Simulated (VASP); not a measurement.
# TiO2 in VASP: single point with LDA

Aim: the single point of TiO2 with LDA.

Program: VASP 6.6.1. These are calculated values, not measurements. Logs are shortened: lines on timing, memory, paths and dates and some standing lists are left out, and cuts for length are marked.

## 1. The cell of the first run

The typed cell holds 12 atoms: a = 3.739 Å, b = 5.415 Å, c = 7.479 Å, α = 69.79°, β = 90.00°, γ = 69.83°.

## 2. Single point, LDA

Contents of INCAR:

```
ALGO = Normal ; EDIFF = 1E-6
ENCUT = 600 ; GGA = CA
GGA_COMPAT = False ; ISIF = 2
ISMEAR = 0 ; LASPH = True
LCHARG = False ; LREAL = False
LWAVE = False ; NBANDS = 60
NELM = 120 ; PREC = Accurate
SIGMA = 0.05
```

Contents of KPOINTS:

```
k-points
0
Gamma
  6 6 4
```

Contents of POSCAR:

```
TiO2
1.0
    2.6439573462     -2.6440942254     -0.0191034910
    2.6080867371      0.0011041391     -4.7460861933
    5.2881601333      5.2884509995     -0.0405318011
Ti O
4 8
Direct
    0.1251025411      0.7499829050      0.4375413084
    0.1251513031      0.7500260506      0.9375276590
    0.8749015851      0.2499979432      0.0624686091
    0.8748675040      0.2499721962      0.5624592260
    0.3329453233      0.3339926149      0.0415402931
    0.3329237733      0.3339632832      0.5414920596
    0.6670401875      0.6660168232      0.4585105062
    0.6670759552      0.6660363363      0.9584552112
    0.9168048287      0.1660330001      0.3334771704
    0.9168384908      0.1660219237      0.8334883016
    0.0831761050      0.8339722661      0.1665256657
    0.0831724029      0.8339846575      0.6665139897
```

Potentials or basis: VASP PAW LDA potentials, release 64 (Ti_sv, O).

Run with:

```sh
cat potpaw_LDA.64/Ti_sv/POTCAR potpaw_LDA.64/O/POTCAR > POTCAR
mpirun -np 1 vasp_std > vasp.out
```

OUTCAR:

```text
EDIFF = 1E-6
   ENCUT = 600
   GGA = CA
   ISIF = 2
   ISMEAR = 0
   LASPH = True
   LREAL = False
   NELM = 120
   PREC = Accurate

 ion  position               nearest neighbor table
   1  0.125  0.750  0.438-   7 1.91   7 1.91  12 1.91  11 1.91   6 1.97   9 1.97
   2  0.125  0.750  0.938-   8 1.91  11 1.91   8 1.91  12 1.91  10 1.97   5 1.97
   3  0.875  0.250  0.062-  10 1.91   5 1.91   5 1.91   9 1.91  11 1.97   8 1.97
   4  0.875  0.250  0.562-   9 1.91   6 1.91   6 1.91  10 1.91  12 1.97   7 1.97
   5  0.333  0.334  0.042-   3 1.91   3 1.91   2 1.97
   6  0.333  0.334  0.541-   4 1.91   4 1.91   1 1.97
   7  0.667  0.666  0.459-   1 1.91   1 1.91   4 1.97
   8  0.667  0.666  0.958-   2 1.91   2 1.91   3 1.97
   9  0.917  0.166  0.333-   4 1.91   3 1.91   1 1.97
  10  0.917  0.166  0.833-   3 1.91   4 1.91   2 1.97
  11  0.083  0.834  0.167-   2 1.91   1 1.91   3 1.97
  12  0.083  0.834  0.667-   1 1.91   2 1.91   4 1.97

  LATTYP: Found a triclinic cell.
 ALAT       =     5.4168927030
 B/A-ratio  =     0.6902972111
 C/A-ratio  =     1.3806629923
 COS(alpha) =     0.0000256965
 COS(beta)  =     0.3453485793
 COS(gamma) =     0.3455256631

  Lattice vectors:

 A1 = (  -0.0358706091,   2.6451983645,  -4.7269827023)
 A2 = (  -2.6439573462,   2.6440942254,   0.0191034910)
 A3 = (   5.2881601333,   5.2884509995,  -0.0405318011)

Analysis of symmetry for initial positions (statically):
=====================================================================
 Subroutine PRICEL returns:
 Original cell was already a primitive cell.

 Routine SETGRP: Setting up the symmetry group for a
 triclinic supercell.

 Subroutine GETGRP returns: Found  1 space group operations
 (whereof  1 operations were pure point group operations)
 out of a pool of  2 trial point group operations.

The static configuration has the point symmetry C_1 .

Analysis of symmetry for dynamics (positions and initial velocities):
=====================================================================
 Subroutine PRICEL returns:
 Original cell was already a primitive cell.

 Routine SETGRP: Setting up the symmetry group for a
 triclinic supercell.

 Subroutine GETGRP returns: Found  1 space group operations
 (whereof  1 operations were pure point group operations)
 out of a pool of  2 trial point group operations.

The dynamic configuration has the point symmetry C_1 .

 Subroutine INISYM returns: Found  1 space group operations
 (whereof  1 operations are pure point group operations),
 and found     1 'primitive' translations

----------------------------------------------------------------------------------------

                                     Primitive cell

  volume of cell :     132.1805

  direct lattice vectors                    reciprocal lattice vectors
     2.643957346 -2.644094225 -0.019103491     0.189887308 -0.189077460  0.104303584
     2.608086737  0.001104139 -4.746086193    -0.001575102 -0.000046467 -0.211565491
     5.288160133  5.288451000 -0.040531801     0.094939269  0.094557259  0.052193374

  length of vectors
     3.739265926  5.415482601  7.478903288     0.287552975  0.211571359  0.143800864

  position of ions in fractional coordinates (direct lattice)
     0.125102541  0.749982905  0.437541308
     0.125151303  0.750026051  0.937527659
     0.874901585  0.249997943  0.062468609
     0.874867504  0.249972196  0.562459226
     0.332945323  0.333992615  0.041540293
     0.332923773  0.333963283  0.541492060
     0.667040187  0.666016823  0.458510506
     0.667075955  0.666036336  0.958455211
     0.916804829  0.166033000  0.333477170
     0.916838491  0.166021924  0.833488302
     0.083176105  0.833972266  0.166525666
     0.083172403  0.833984657  0.666513990

  ion indices of the primitive-cell ions
   primitive index   ion index
                 1           1
                 2           2
                 3           3
                 4           4
                 5           5
                 6           6
                 7           7
                 8           8
                 9           9
                10          10
                11          11
                12          12

----------------------------------------------------------------------------------------

 KPOINTS: k-points

Automatic generation of k-mesh.
 Grid dimensions read from file:
 generate k-points for:    6    6    4

 Generating k-lattice:

  Cartesian coordinates                     Fractional coordinates (reciprocal lattice)
     0.031647885 -0.031512910  0.017383931     0.166666667  0.000000000  0.000000000
    -0.000262517 -0.000007745 -0.035260915     0.000000000  0.166666667  0.000000000
     0.023734817  0.023639315  0.013048344     0.000000000  0.000000000  0.250000000

  Length of vectors
     0.047925496  0.035261893  0.035950216

  Shift w.r.t. Gamma in fractional coordinates (k-lattice)
     0.000000000  0.000000000  0.000000000

 Subroutine IBZKPT returns following result:
 ===========================================

 Found     76 irreducible k-points:

 Following reciprocal coordinates:
            Coordinates               Weight
  0.000000  0.000000  0.000000      1.000000
  0.166667  0.000000  0.000000      2.000000
  0.333333  0.000000  0.000000      2.000000
  0.500000 -0.000000 -0.000000      1.000000
 -0.000000  0.166667 -0.000000      2.000000
  0.166667  0.166667 -0.000000      2.000000
[... 16 lines left out ...]
  0.333333  0.000000  0.250000      2.000000
  0.500000  0.000000  0.250000      2.000000
 [... further k-points ...]
   k-points           NKPTS =     76   k-points in BZ     NKDIM =     76   number of bands    NBANDS=     60
   number of dos      NEDOS =    301   number of ions     NIONS =     12
   total plane-waves  NPLWV =  86400
   dimension x,y,z NGX =    30 NGY =   48 NGZ =   60
   dimension x,y,z NGXF=    60 NGYF=   96 NGZF=  120
   ions per type =               4   8
   NGX,Y,Z   is equivalent  to a cutoff of  13.34, 14.74, 13.34 a.u.
   NGXF,Y,Z  is equivalent  to a cutoff of  26.68, 29.47, 26.67 a.u.
 SYSTEM =  unknown system
   PREC   = accura    normal or accurate (medium, high low for compatibility)
   ISTART =      0    job   : 0-new  1-cont  2-samecut
   ICHARG =      2    charge: 1-file 2-atom 10-const
   ISPIN  =      1    spin polarized calculation?
   LNONCOLLINEAR =      F non collinear calculations
   LSORBIT =      F    spin-orbit coupling
   LASPH  =      T    aspherical Exc in radial PAW
   ENCUT  =  600.0 eV  44.10 Ry    6.64 a.u.   7.47 10.82 14.94*2*pi/ulx,y,z
   NELM   =    120;   NELMIN=  2; NELMDL= -5     # of ELM steps
   EDIFF  = 0.1E-05   stopping-criterion for ELM
   LREAL  =      F    real-space projection
   EDIFFG = 0.1E-04   stopping-criterion for IOM
   NSW    =      0    number of steps for IOM
   IBRION =     -1    ionic relax: 0-MD 1-quasi-New 2-CG
   NFREE  =      0    steps in history (QN), initial steepest desc. (CG)
   ISIF   =      2    stress and relaxation
   ISYM   =      2    0-nonsym 1-usesym 2-fastsym
   POTIM  = 0.5000    time-step for ionic-motion
   TEBEG  =    0.0;   TEEND  =   0.0 temperature during run
   PSTRESS=    0.0 pullay stress
   NELECT =      96.0000    total number of electrons
   NUPDOWN=      -1.0000    fix difference up-down
   EMIN   =  10.00;   EMAX   =-10.00  energy-range for DOS
   EFERMI =   0.00;   METHOD = LEGACY
   ISMEAR =     0;   SIGMA  =   0.05  broadening in eV -4-tet -1-fermi 0-gaus
   EFERMI_NEDOS =   21; number of points for ismear=-14 and -15
   IALGO  =     38    algorithm
   IMIX   =      4    mixing-type and parameters
     AMIX     =   0.40;   BMIX     =  1.00
     AMIX_MAG =   1.60;   BMIX_MAG =  1.00
  volume/ion in A,a.u.               =      11.02        74.33
  Fermi-wavevector in a.u.,A,eV,Ry     =   1.471554  2.780833 29.463011  2.165470
  Thomas-Fermi vector in A             =   2.586676
   LORBIT       =      0    0 simple, 1 ext, 2 COOP (PROOUT), +10 PAW based schemes
   GGA     = CA    functional components
   LHFCALC =     F    Hartree Fock is set to
   AEXX    =    0.0000 exact exchange contribution
   IVDW    =     0    specifies the selected vdW correction
   LEPSILON=     F    determine dielectric tensor
   LRPA    =     F    only Hartree local field effects (RPA)
 non-spin polarized calculation
 Gauss-broadening in eV      SIGMA  =   0.05
  energy-cutoff  :      600.00
  volume of cell :      132.18
 maximum number of plane-waves:      4454
 NGX is ok and might be reduce to    30

 number of electron      96.0000016 magnetization

 Free energy of the ion-electron system (eV)
  ---------------------------------------------------
  ext. energy  EPLUGINS =         0.00000000
  ---------------------------------------------------
  free energy    TOTEN  =      -117.69012708 eV

  energy without entropy =     -117.69012708  energy(sigma->0) =     -117.69012708

 E-fermi :   3.7343     XC(G=0): -11.4976

 val. band max:        3.3368796686   @ k =   0.5000   0.5000   0.0000
 cond. band min:       5.4444285065   @ k =   0.0000   0.0000   0.0000
 fundamental gap:      2.1075488380
 Fermi energy:         3.7343159444

 k-point     1 :       0.0000    0.0000    0.0000
  band No.  band energies     occupation
      1     -52.1671      2.00000
      2     -52.1456      2.00000
      3     -52.1088      2.00000
      4     -52.0931      2.00000
      5     -29.0953      2.00000
      6     -29.0614      2.00000
[... 52 lines left out ...]
     59       7.8042      0.00000
     60       7.9955      0.00000

 k-point     2 :       0.1667    0.0000    0.0000
  band No.  band energies     occupation
      1     -52.1627      2.00000
      2     -52.1424      2.00000
      3     -52.1105      2.00000
      4     -52.0961      2.00000
      5     -29.0867      2.00000
      6     -29.0632      2.00000
[... 52 lines left out ...]
     59       7.8150      0.00000
     60       7.9531      0.00000

 k-point     3 :       0.3333    0.0000    0.0000
  band No.  band energies     occupation
      1     -52.1524      2.00000
      2     -52.1342      2.00000
      3     -52.1158      2.00000
      4     -52.1035      2.00000
      5     -29.0704      2.00000
      6     -29.0633      2.00000
[... 1312 lines left out ...]
     59       7.9498      0.00000
     60       8.2313      0.00000

 k-point    24 :       0.5000    0.0000    0.2500
  band No.  band energies     occupation
      1     -52.1438      2.00000
      2     -52.1318      2.00000
      3     -52.1176      2.00000
      4     -52.1097      2.00000
      5     -29.0624      2.00000
      6     -29.0616      2.00000
[... 52 lines left out ...]
     59       8.2638      0.00000
     60       8.3688      0.00000

 [... further k-points ...]

------------------------ aborting loop because EDIFF is reached ----------------------------------------

  FORCE on cell =-STRESS in cart. coord.  units (eV):
  Direction    XX          YY          ZZ          XY          YZ          ZX
  --------------------------------------------------------------------------------------
  -------------------------------------------------------------------------------------
  Total        0.8951058      0.8934733      0.8953256     -0.0040883      0.0184731     -0.0039431
  in kB       10.8496960     10.8299078     10.8523597     -0.0495543      0.2239152     -0.0477944
  external PRESSURE =      10.8439878 kB  Pullay stress =       0.0000000 kB

 VOLUME and BASIS-vectors are now :
 -----------------------------------------------------------------------------
  energy-cutoff  :      600.00
  volume of cell :      132.18
      direct lattice vectors                 reciprocal lattice vectors
     2.643957346 -2.644094225 -0.019103491     0.189887308 -0.189077460  0.104303584
     2.608086737  0.001104139 -4.746086193    -0.001575102 -0.000046467 -0.211565491
     5.288160133  5.288451000 -0.040531801     0.094939269  0.094557259  0.052193374

 POSITION                                       TOTAL-FORCE (eV/Angst)
 -----------------------------------------------------------------------------------
      4.60057      1.98396     -3.57961        -0.000345     -0.000776     -0.002021
      7.24482      4.62799     -3.60008         0.000449      0.000711     -0.000072
      3.29556     -1.98268     -1.20576        -0.000178      0.000397      0.000618
      5.93944      0.66158     -1.22590         0.000216      0.000520      0.000130
      1.97105     -0.66029     -1.59320        -0.000342     -0.000894      0.032355
      4.61474      1.98374     -1.61333         0.000433     -0.000172      0.031767
      5.92533      0.66183     -3.19230         0.000256      0.000076     -0.031688
      8.56927      3.30567     -3.21266         0.000209      0.000717     -0.031874
      4.62050     -0.66036     -0.81904        -0.000090      0.000091     -0.031873
      7.26470      1.98384     -0.83925        -0.000881     -0.000447     -0.033459
      3.27560      0.66166     -3.96644         0.000247     -0.000186      0.032783
      5.91964      3.30583     -3.98677         0.000025     -0.000036      0.033334
 -----------------------------------------------------------------------------------
    total drift:                                0.000005      0.000004     -0.000021

  FREE ENERGIE OF THE ION-ELECTRON SYSTEM (eV)
  ---------------------------------------------------
  free  energy   TOTEN  =      -117.6901270820 eV

  energy  without entropy=     -117.6901270820  energy(sigma->0) =     -117.69012708
```

Run time: 18 min. Hardware: 1 thread of Intel Xeon 8259CL, shared host; peak memory 0.6 GiB.

What came out:

```
Free energy            : -117.6901 eV
Pressure               : 1.1 GPa
Largest force          : 0.033 eV/Å
Band gap on the k mesh : 2.11 eV
```

Forces in eV/Å, atoms in the order of the input:
```
Ti   0.000 -0.001 -0.002
Ti   0.000  0.001  0.000
Ti   0.000  0.000  0.001
Ti   0.000  0.001  0.000
O    0.000 -0.001  0.032
O    0.000  0.000  0.032
O    0.000  0.000 -0.032
O    0.000  0.001 -0.032
O    0.000  0.000 -0.032
O   -0.001  0.000 -0.033
O    0.000  0.000  0.033
O    0.000  0.000  0.033
```

Levels at points of the mesh, in eV from the valence-band top:
```
           k point  band 45  band 46  band 47  band 48  band 49  band 50  band 51  band 52
(0.00, 0.00, 0.00)    -0.72    -0.61    -0.47    -0.47     2.11     2.91     3.32     3.67
(0.50, 0.00, 0.00)    -0.78    -0.61     0.00     0.00     3.33     3.44     3.44     3.67
(0.00, 0.50, 0.00)    -0.78    -0.61    -0.07    -0.07     2.49     2.49     3.33     3.67
(0.50, 0.50, 0.00)    -0.78    -0.61     0.00     0.00     3.32     3.44     3.44     3.67
(0.00, 0.00, 0.50)    -0.73    -0.73    -0.49    -0.49     3.03     3.03     3.33     3.33
(0.50, 0.00, 0.50)    -0.56    -0.56    -0.27    -0.27     3.23     3.23     3.34     3.34
(0.00, 0.50, 0.50)    -0.61    -0.61    -0.59    -0.59     2.88     2.88     3.47     3.47
(0.50, 0.50, 0.50)    -0.56    -0.56    -0.27    -0.27     3.23     3.23     3.34     3.34
```

A k mesh can miss the band edges.
